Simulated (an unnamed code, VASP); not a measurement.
Two plane-wave programs on Be

```
Be
1.0
     2.23536    0.00000    0.00000
    -1.11768    1.93588    0.00000
     0.00000    0.00000    3.48986
Be
2
Cartesian
  0.0000 1.2906 0.8725
  1.1177 0.6453 2.6174
```

Alike in both runs: functional LDA; k mesh 9 × 9 × 6; occupations gaussian, width 0.1 eV; no spin polarisation.

The unnamed code relaxed the structure, and its values are those at the end. VASP's run is a single point on that final structure, the one shown.

```csv
,VASP,unnamed code
version,VASP 6.6.1,unnamed code
potentials or method,"VASP PAW LDA potentials, release 64 (Be)","scalar-relativistic, plane waves, PAW"
plane-wave cutoff (eV),600,420
valence electrons in the cell,4,4
```

```tsv
	VASP	unnamed code	unnamed code less VASP
gap on the k mesh at the Fermi level (eV)	none	none	-
pressure (GPa)	0.5	0.0	-0.50
```

The unnamed code warns that its potentials were made for another functional, while VASP's fit it. LDA's correlation is that of Perdew and Zunger in VASP and of Perdew and Wang (1992) in the unnamed code. A gap of «none» marks a metal or a gap that the smearing closes.

The k mesh is coarse, so the values compare programs but aren't converged.

Cost of the runs:

- unnamed code: 4.6 s of wall time on 2 threads of an AMD EPYC (Zen 3), started by `dft run input.yaml --threads 2 --pin off --max-ram 5120MiB --backend cpu --events-out ev --progress --plain --runs-dir out`.

Each time is that of a single run on a host shared with other jobs, which can slow it. The unnamed code's time covers its whole relaxation, of 5 steps. The unnamed code was a development build. These times show the scale of the cost.
